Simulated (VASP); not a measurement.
# TiH5 in VASP: further runs

The runs below take TiH5 through relaxation of cell and atoms, single point, with PBE.

Everything below comes from runs of VASP 6.6.1. Logs are shortened: lines on timing, memory, paths and dates and some standing lists are left out, and cuts for length are marked.

## 1. The cell of the first run

It takes space group P4/mmm (No. 123, tetragonal). The conventional cell has a = 4.055 Å, b = 4.055 Å, c = 3.443 Å, α = 90.00°, β = 90.00°, γ = 90.00°. Ti (site symmetry 4/mmm) has 24 H at 2.66 to 3.34 Å and 2 Ti at 3.44 Å within 3.5 Å. Within 2.7 Å of H (site symmetry mmm) lie 6 H at 2.03 to 2.37 Å and 4 Ti at 2.66 Å. Within 1.3 Å of H (site symmetry 4mm) lie 2 H at 0.99 to 1.23 Å. H (site symmetry 4/mmm) has 2 H at 1.23 Å within 1.6 Å.

The cell was generated, and may not be a known phase.

## 2. Relaxation of cell and atoms, PBE

File INCAR:

```
PREC = Accurate ; ENCUT = 500
EDIFF = 1E-7 ; ISMEAR = 0
SIGMA = 0.2 ; LREAL = F
LASPH = T ; NELM = 120
ALGO = Normal ; ISIF = 3
LWAVE = F ; LCHARG = F
GGA = PE ; IBRION = 2
NSW = 36 ; EDIFFG = -0.08
GGA_COMPAT = F ; NELMIN = 4
```

File KPOINTS:

```
regular mesh
0
Gamma
  4 4 5
```

File POSCAR:

```
TiH5
1.0
    4.0553486300      0.0000000000      0.0000000000
    0.0000000000      4.0553486300      0.0000000000
    0.0000000000      0.0000000000      3.4430569500
Ti H
1 5
Direct
    0.0000000000      0.0000000000      0.5000000000
    0.0000000000      0.5000000000      0.0000000000
    0.5000000000      0.0000000000      0.0000000000
    0.5000000000      0.5000000000      0.6437365000
    0.5000000000      0.5000000000      0.3562635000
    0.5000000000      0.5000000000      0.0000000000
```

Potentials or basis: VASP PAW PBE potentials, release 64 (Ti_sv, H).

Run with:

```bash
> cat potpaw_PBE.64/Ti_sv/POTCAR potpaw_PBE.64/H/POTCAR > POTCAR
> mpirun -np 1 vasp_std > vasp.out
```

OUTCAR:

```text
PREC = Accurate
   ENCUT = 500
   EDIFF = 1E-7
   ISMEAR = 0
   LREAL = F
   LASPH = T
   NELM = 120
   ISIF = 3
   GGA = PE
   IBRION = 2
   NSW = 36
   EDIFFG = -0.08
   NELMIN = 4

 ion  position               nearest neighbor table
   1  0.000  0.000  0.500-
   2  0.000  0.500  0.000-
   3  0.500  0.000  0.000-
   4  0.500  0.500  0.644-
   5  0.500  0.500  0.356-
   6  0.500  0.500  0.000-

  LATTYP: Found a simple tetragonal cell.
 ALAT       =     4.0553486300
 C/A-ratio  =     0.8490162657

  Lattice vectors:

 A1 = (   4.0553486300,   0.0000000000,   0.0000000000)
 A2 = (   0.0000000000,   4.0553486300,   0.0000000000)
 A3 = (   0.0000000000,   0.0000000000,   3.4430569500)

Analysis of symmetry for initial positions (statically):
=====================================================================
 Subroutine PRICEL returns:
 Original cell was already a primitive cell.

 Routine SETGRP: Setting up the symmetry group for a
 simple tetragonal supercell.

 Subroutine GETGRP returns: Found 16 space group operations
 (whereof 16 operations were pure point group operations)
 out of a pool of 16 trial point group operations.

The static configuration has the point symmetry D_4h.

Analysis of symmetry for dynamics (positions and initial velocities):
=====================================================================
 Subroutine PRICEL returns:
 Original cell was already a primitive cell.

 Routine SETGRP: Setting up the symmetry group for a
 simple tetragonal supercell.

 Subroutine GETGRP returns: Found 16 space group operations
 (whereof 16 operations were pure point group operations)
 out of a pool of 16 trial point group operations.

The dynamic configuration has the point symmetry D_4h.

 Subroutine INISYM returns: Found 16 space group operations
 (whereof 16 operations are pure point group operations),
 and found     1 'primitive' translations

----------------------------------------------------------------------------------------

                                     Primitive cell

  volume of cell :      56.6240

  direct lattice vectors                    reciprocal lattice vectors
     4.055348630  0.000000000  0.000000000     0.246587924  0.000000000  0.000000000
     0.000000000  4.055348630  0.000000000     0.000000000  0.246587924  0.000000000
     0.000000000  0.000000000  3.443056950     0.000000000  0.000000000  0.290439576

  length of vectors
     4.055348630  4.055348630  3.443056950     0.246587924  0.246587924  0.290439576

  position of ions in fractional coordinates (direct lattice)
     0.000000000  0.000000000  0.500000000
     0.000000000  0.500000000  0.000000000
     0.500000000  0.000000000  0.000000000
     0.500000000  0.500000000  0.643736500
     0.500000000  0.500000000  0.356263500
     0.500000000  0.500000000  0.000000000

  ion indices of the primitive-cell ions
   primitive index   ion index
                 1           1
                 2           2
                 3           3
                 4           4
                 5           5
                 6           6

----------------------------------------------------------------------------------------

 KPOINTS: regular mesh

Automatic generation of k-mesh.
 Grid dimensions read from file:
 generate k-points for:    4    4    5

 Generating k-lattice:

  Cartesian coordinates                     Fractional coordinates (reciprocal lattice)
     0.061646981  0.000000000  0.000000000     0.250000000  0.000000000  0.000000000
     0.000000000  0.061646981  0.000000000     0.000000000  0.250000000  0.000000000
     0.000000000  0.000000000  0.058087915     0.000000000  0.000000000  0.200000000

  Length of vectors
     0.061646981  0.061646981  0.058087915

  Shift w.r.t. Gamma in fractional coordinates (k-lattice)
     0.000000000  0.000000000  0.000000000

 Subroutine IBZKPT returns following result:
 ===========================================

 Found     18 irreducible k-points:

 Following reciprocal coordinates:
            Coordinates               Weight
  0.000000  0.000000  0.000000      1.000000
  0.250000  0.000000  0.000000      4.000000
  0.500000  0.000000  0.000000      2.000000
  0.250000  0.250000  0.000000      4.000000
  0.500000  0.250000  0.000000      4.000000
  0.500000  0.500000  0.000000      1.000000
[... 10 lines left out ...]
  0.500000  0.250000  0.400000      8.000000
  0.500000  0.500000  0.400000      2.000000
   k-points           NKPTS =     18   k-points in BZ     NKDIM =     18   number of bands    NBANDS=     12
   number of dos      NEDOS =    301   number of ions     NIONS =      6
   total plane-waves  NPLWV =  25200
   dimension x,y,z NGX =    30 NGY =   30 NGZ =   28
   dimension x,y,z NGXF=    60 NGYF=   60 NGZF=   56
   ions per type =               1   5
   NGX,Y,Z   is equivalent  to a cutoff of  12.30, 12.30, 13.52 a.u.
   NGXF,Y,Z  is equivalent  to a cutoff of  24.60, 24.60, 27.04 a.u.
 SYSTEM =  unknown system
   PREC   = accura    normal or accurate (medium, high low for compatibility)
   ISTART =      0    job   : 0-new  1-cont  2-samecut
   ICHARG =      2    charge: 1-file 2-atom 10-const
   ISPIN  =      1    spin polarized calculation?
   LNONCOLLINEAR =      F non collinear calculations
   LSORBIT =      F    spin-orbit coupling
   LASPH  =      T    aspherical Exc in radial PAW
   ENCUT  =  500.0 eV  36.75 Ry    6.06 a.u.   7.39  7.39  6.28*2*pi/ulx,y,z
   NELM   =    120;   NELMIN=  4; NELMDL= -5     # of ELM steps
   EDIFF  = 0.1E-06   stopping-criterion for ELM
   LREAL  =      F    real-space projection
   EDIFFG = -.8E-01   stopping-criterion for IOM
   NSW    =     36    number of steps for IOM
   IBRION =      2    ionic relax: 0-MD 1-quasi-New 2-CG
   NFREE  =      1    steps in history (QN), initial steepest desc. (CG)
   ISIF   =      3    stress and relaxation
   ISYM   =      2    0-nonsym 1-usesym 2-fastsym
   POTIM  = 0.5000    time-step for ionic-motion
   TEBEG  =    0.0;   TEEND  =   0.0 temperature during run
   PSTRESS=    0.0 pullay stress
   NELECT =      17.0000    total number of electrons
   NUPDOWN=      -1.0000    fix difference up-down
   EMIN   =  10.00;   EMAX   =-10.00  energy-range for DOS
   EFERMI =   0.00;   METHOD = LEGACY
   ISMEAR =     0;   SIGMA  =   0.20  broadening in eV -4-tet -1-fermi 0-gaus
   EFERMI_NEDOS =   21; number of points for ismear=-14 and -15
   IALGO  =     38    algorithm
   IMIX   =      4    mixing-type and parameters
     AMIX     =   0.40;   BMIX     =  1.00
     AMIX_MAG =   1.60;   BMIX_MAG =  1.00
  volume/ion in A,a.u.               =       9.44        63.69
  Fermi-wavevector in a.u.,A,eV,Ry     =   1.096203  2.071523 16.349587  1.201661
  Thomas-Fermi vector in A             =   2.232541
   LORBIT       =      0    0 simple, 1 ext, 2 COOP (PROOUT), +10 PAW based schemes
   GGA     = PE    functional components
   LHFCALC =     F    Hartree Fock is set to
   AEXX    =    0.0000 exact exchange contribution
   IVDW    =     0    specifies the selected vdW correction
   LEPSILON=     F    determine dielectric tensor
   LRPA    =     F    only Hartree local field effects (RPA)
 conjugate gradient relaxation of ions
 non-spin polarized calculation
 Gauss-broadening in eV      SIGMA  =   0.20
  energy-cutoff  :      500.00
  volume of cell :       56.62
 maximum number of plane-waves:      1457
 NGX is ok and might be reduce to    30

--------------------------------------- Ionic step        1  -------------------------------------------

 number of electron      16.9999998 magnetization

 Free energy of the ion-electron system (eV)
  ---------------------------------------------------
  ext. energy  EPLUGINS =         0.00000000
  ---------------------------------------------------
  free energy    TOTEN  =       -19.42537154 eV

  energy without entropy =      -19.30442178  energy(sigma->0) =      -19.36489666

------------------------ aborting loop because EDIFF is reached ----------------------------------------

  FORCE on cell =-STRESS in cart. coord.  units (eV):
  Direction    XX          YY          ZZ          XY          YZ          ZX
  --------------------------------------------------------------------------------------
  -------------------------------------------------------------------------------------
  Total       -4.3273693     -4.3273693    -10.1609946      0.0000000     -0.0000000     -0.0000000
  in kB     -122.4429955   -122.4429955   -287.5055308      0.0000000     -0.0000000     -0.0000000
  external PRESSURE =    -177.4638406 kB  Pullay stress =       0.0000000 kB
[... 25 lines left out ...]
  energy  without entropy=      -19.3044217760  energy(sigma->0) =      -19.36489666

--------------------------------------- Ionic step        2  -------------------------------------------

 number of electron      17.0000000 magnetization

 E-fermi :   2.7046     XC(G=0):  -9.3760

 val. band max:        2.6487154559   @ k =   0.2500   0.2500   0.2000
 cond. band min:       2.7077434991   @ k =   0.2500   0.0000   0.4000
 fundamental gap:      0.0590280432
 Fermi energy:         2.7045989150

 k-point     1 :       0.0000    0.0000    0.0000
  band No.  band energies     occupation
      1     -55.3094      2.00000
      2     -31.6440      2.00000
      3     -31.6440      2.00000
      4     -31.1974      2.00000
      5      -7.8549      2.00000
      6      -0.6539      2.00000
      7      -0.1189      2.00000
      8       2.6293      1.40535
      9       3.2014      0.00044
     10       3.8648      0.00000
     11       3.8648      0.00000
     12       5.2958      0.00000
[... 326 lines left out ...]
  FREE ENERGIE OF THE ION-ELECTRON SYSTEM (eV)
  ---------------------------------------------------
  free  energy   TOTEN  =       -20.0260483750 eV

  energy  without entropy=      -19.9605596790  energy(sigma->0) =      -19.99330403

[... ionic steps 4 to 9 ...]

--------------------------------------- Ionic step       10  -------------------------------------------

 number of electron      17.0000002 magnetization

------------------------ aborting loop because EDIFF is reached ----------------------------------------

  FORCE on cell =-STRESS in cart. coord.  units (eV):
  Direction    XX          YY          ZZ          XY          YZ          ZX
  --------------------------------------------------------------------------------------
  -------------------------------------------------------------------------------------
  Total       -0.6484709     -0.6484709     -0.2807369      0.0000000     -0.0000000      0.0000000
  in kB      -28.2753703    -28.2753703    -12.2410116      0.0000000     -0.0000000      0.0000000
  external PRESSURE =     -22.9305841 kB  Pullay stress =       0.0000000 kB
[... 65 lines left out ...]
  energy  without entropy=      -21.3774507951  energy(sigma->0) =      -21.41672857

--------------------------------------- Ionic step       12  -------------------------------------------

 number of electron      16.9999996 magnetization

 Free energy of the ion-electron system (eV)
  ---------------------------------------------------
  ext. energy  EPLUGINS =         0.00000000
  ---------------------------------------------------
  free energy    TOTEN  =       -21.47325208 eV

  energy without entropy =      -21.39438339  energy(sigma->0) =      -21.43381773

 E-fermi :   4.9083     XC(G=0): -10.5722

 val. band max:        4.8979897403   @ k =   0.2500   0.2500   0.2000
 cond. band min:       4.9490515554   @ k =   0.5000   0.0000   0.2000
 fundamental gap:      0.0510618151
 Fermi energy:         4.9082816885

 k-point     1 :       0.0000    0.0000    0.0000
  band No.  band energies     occupation
      1     -52.7643      2.00000
      2     -29.1060      2.00000
      3     -29.1060      2.00000
      4     -28.5128      2.00000
      5      -7.9226      2.00000
      6       1.1888      2.00000
      7       1.3453      2.00000
      8       4.8487      1.32628
      9       5.7438      0.00000
     10       6.7090      0.00000
     11       6.7090      0.00000
     12       9.2439      0.00000
[... 286 lines left out ...]
  FREE ENERGIE OF THE ION-ELECTRON SYSTEM (eV)
  ---------------------------------------------------
  free  energy   TOTEN  =       -21.4732520768 eV

  energy  without entropy=      -21.3943833877  energy(sigma->0) =      -21.43381773

 reached required accuracy - stopping structural energy minimisation
```

Run time: 3.9 min. Hardware: 1 thread of Intel Xeon (Emerald Rapids), shared host; peak memory 0.17 GiB.

What came out:

* Free energy: -21.4733 eV
* Relaxed volume: 5.99 Å³/atom
* Relaxed cell: a = 3.546 Å, b = 3.546 Å, c = 2.857 Å, α = 90.00°, β = 90.00°, γ = 90.00°
* Space group after relaxing (to 0.1 Å): P4/mmm (No. 123)
* Energy gained by relaxing: 341.3 meV/atom
* Ionic steps: 12
* Pressure after relaxing: -1.5 GPa
* Largest force after relaxing: 0.028 eV/Å
* Band gap on the k mesh: zero (an odd number of electrons rules out a gap without spin polarisation)

Forces in eV/Å, atoms in the order of the input:
```
Ti   0.000  0.000  0.000
H    0.000  0.000  0.000
H    0.000  0.000  0.000
H    0.000  0.000 -0.028
H    0.000  0.000  0.028
H    0.000  0.000  0.000
```

The path:
| step | energy change (eV) | largest force (eV/Å) | pressure (GPa) | volume (Å³) |
| --- | --- | --- | --- | --- |
| 1 | 0.0000 | 0.6564 | -17.75 | 56.62 |
| 2 | -1.0830 | 1.0997 | -15.39 | 48.44 |
| 3 | -0.6007 | 2.2164 | 42.23 | 28.25 |
| 4 | -1.8113 | 1.4466 | -7.50 | 40.54 |
| 5 | -1.9324 | 0.9731 | 2.87 | 35.77 |
| 6 | -1.9441 | 1.1250 | 0.18 | 36.74 |
| 7 | -1.9532 | 1.0222 | 2.02 | 36.06 |
| 8 | -1.9889 | 0.0631 | 0.79 | 36.39 |
| 9 | -2.0101 | 0.0116 | -0.34 | 36.52 |
| 10 | -2.0294 | 0.1119 | -2.29 | 36.74 |
| 11 | -2.0306 | 0.1462 | -2.75 | 36.80 |
| 12 | -2.0479 | 0.0283 | -1.51 | 35.93 |

Final structure:
```yaml
crystal:
  lattice:
    - [3.54619, 0.00000, 0.00000]
    - [0.00000, 3.54619, 0.00000]
    - [0.00000, 0.00000, 2.85679]
  atoms:
    - { symbol: Ti, position: [0.00000, 0.00000, 0.50000] }
    - { symbol: H, position: [0.00000, 0.50000, 0.00000] }
    - { symbol: H, position: [0.50000, 0.00000, 0.00000] }
    - { symbol: H, position: [0.50000, 0.50000, 0.68571] }
    - { symbol: H, position: [0.50000, 0.50000, 0.31429] }
    - { symbol: H, position: [0.50000, 0.50000, 0.00000] }
```

Caveat: the k points lie up to 0.44 Å⁻¹ apart in the final cell, too coarse for converged energies and pressures of a metal; the volume moved by over 15 % at a fixed basis, so the end points are rough; an odd number of electrons without spin polarisation forces a metal; a magnetic or distorted state may lie lower.

## 3. Single point, PBE

This run uses another cell than the first one, of 5.57 Å³/atom.

File INCAR:

```
  PREC = Accurate
  ENCUT = 500
  EDIFF = 1E-6
  ISMEAR = 0
  SIGMA = 0.2
  LREAL = False
  LASPH = True
  NELM = 120
  ALGO = Normal
  ISIF = 2
  LWAVE = False
  LCHARG = False
  GGA = PE
  NBANDS = 18
  GGA_COMPAT = False
```

File KPOINTS:

```
regular mesh
0
Gamma
  4 4 4
```

File POSCAR:

```
TiH5
1.0
    3.3692321475      0.0000000000      0.0000000000
    0.0000000000      3.3692321475      0.0000000000
    0.0000000000      0.0000000000      2.9431831315
Ti H
1 5
Direct
    0.5000000000      0.5000000000      0.3245773293
    0.2606831591      0.2606831591      0.8246764087
    0.7393168409      0.7393168409      0.8246764087
    0.7393168409      0.2606831591      0.8246764087
    0.2606831591      0.7393168409      0.8246764087
    0.0000000000      0.0000000000      0.3245799558
```

Potentials or basis: VASP PAW PBE potentials, release 64 (Ti_sv, H).

Run with:

```bash
> cat potpaw_PBE.64/Ti_sv/POTCAR potpaw_PBE.64/H/POTCAR > POTCAR
> mpirun -np 1 vasp_std > vasp.out
```

Wall time 11 s (1 thread of Intel Xeon (Emerald Rapids), shared host); peak memory 0.15 GiB.

The run converged. Its results:

| Quantity | Value |
| --- | --- |
| Free energy | -22.5984 eV |
| Pressure | -0.7 GPa |
| Largest force | 0.024 eV/Å |
| Band gap on the k mesh | zero (an odd number of electrons rules out a gap without spin polarisation) |

Forces on the atoms (eV/Å):
```
Ti   0.000  0.000  0.005
H    0.017  0.017 -0.001
H   -0.017 -0.017 -0.001
H   -0.017  0.017 -0.001
H    0.017 -0.017 -0.001
H    0.000  0.000  0.000
```

Stress tensor (GPa, compression positive):
```
-0.59  0.00  0.00
 0.00 -0.59  0.00
 0.00  0.00 -0.84
```

Levels at points of the mesh, in eV from the Fermi level:
| k point | band 4 | band 5 | band 6 | band 7 | band 8 | band 9 | band 10 | band 11 | band 12 | band 13 |
| --- | --- | --- | --- | --- | --- | --- | --- | --- | --- | --- |
| (0.00, 0.00, 0.00) | -33.11 | -11.63 | -3.45 | -1.13 | -1.13 | -1.04 | 0.55 | 1.78 | 1.78 | 4.35 |
| (0.50, 0.00, 0.00) | -33.10 | -8.68 | -8.42 | -1.37 | -1.05 | 1.10 | 1.31 | 1.76 | 1.85 | 2.20 |
| (0.50, 0.50, 0.00) | -33.09 | -7.24 | -6.51 | -4.61 | -4.61 | 1.28 | 1.28 | 2.15 | 2.79 | 3.46 |
| (0.00, 0.00, 0.50) | -33.29 | -8.76 | -5.35 | -3.56 | -3.56 | 0.01 | 1.66 | 3.28 | 6.69 | 6.69 |
| (0.50, 0.00, 0.50) | -33.28 | -7.39 | -6.11 | -3.51 | -2.66 | -0.47 | 0.85 | 2.61 | 3.04 | 3.98 |
| (0.50, 0.50, 0.50) | -33.36 | -5.74 | -5.74 | -4.05 | -3.51 | -2.39 | 2.33 | 2.87 | 3.87 | 4.35 |

Caveat: the k points lie up to 0.53 Å⁻¹ apart, too coarse for converged energies and pressures of a metal; an odd number of electrons without spin polarisation forces a metal; a magnetic or distorted state may lie lower.

(Part 1 of 2 ends here.)

The gap in the log of VASP goes by the Fermi energy; the results here count the filled bands.